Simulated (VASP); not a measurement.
Ti, 6 atoms in the cell. The cell holds a slab with vacuum, 6 atoms: a = 4.519 Å, b = 4.519 Å, c = 18.612 Å, α = 90.00°, β = 90.00°, γ = 120.00°. 

- Program: VASP 6.6.1
- Task: single point
- Functional: PBE
- Dispersion: D3(BJ)
- Potentials or basis: VASP PAW PBE potentials, release 64 (Ti_sv)
- Cutoff: 450 eV
- k mesh: 9 × 9 × 1
- Occupations: gaussian, width 0.1 eV
- Spin: no spin polarisation
- Dipole correction: yes
- Second try: not_converged
- Further INCAR settings: ALGO = Normal; EDIFF = 1e-06; NBANDS = 45; AMIX = 0.1; BMIX = 0.0001; NELMDL = -8

Potentials or basis: VASP PAW PBE potentials, release 64 (Ti_sv).

Command:

```console
$ cat potpaw_PBE.64/Ti_sv/POTCAR > POTCAR
$ mpirun -np 4 vasp_std > vasp.out
```

Hardware: 4 MPI ranks on Intel(R) Xeon(R) Platinum 8259CL CPU @ 2.50GHz (Skylake/Cascade Lake) (shared host).

**Question.** Estimate the wall time of this run.

**Answer.** Run time: 4 min on 4 MPI ranks on Intel(R) Xeon(R) Platinum 8259CL CPU @ 2.50GHz (Skylake/Cascade Lake) (shared host), peak memory 0.42 GiB a rank. Counts: scf iterations 30, k points 12.
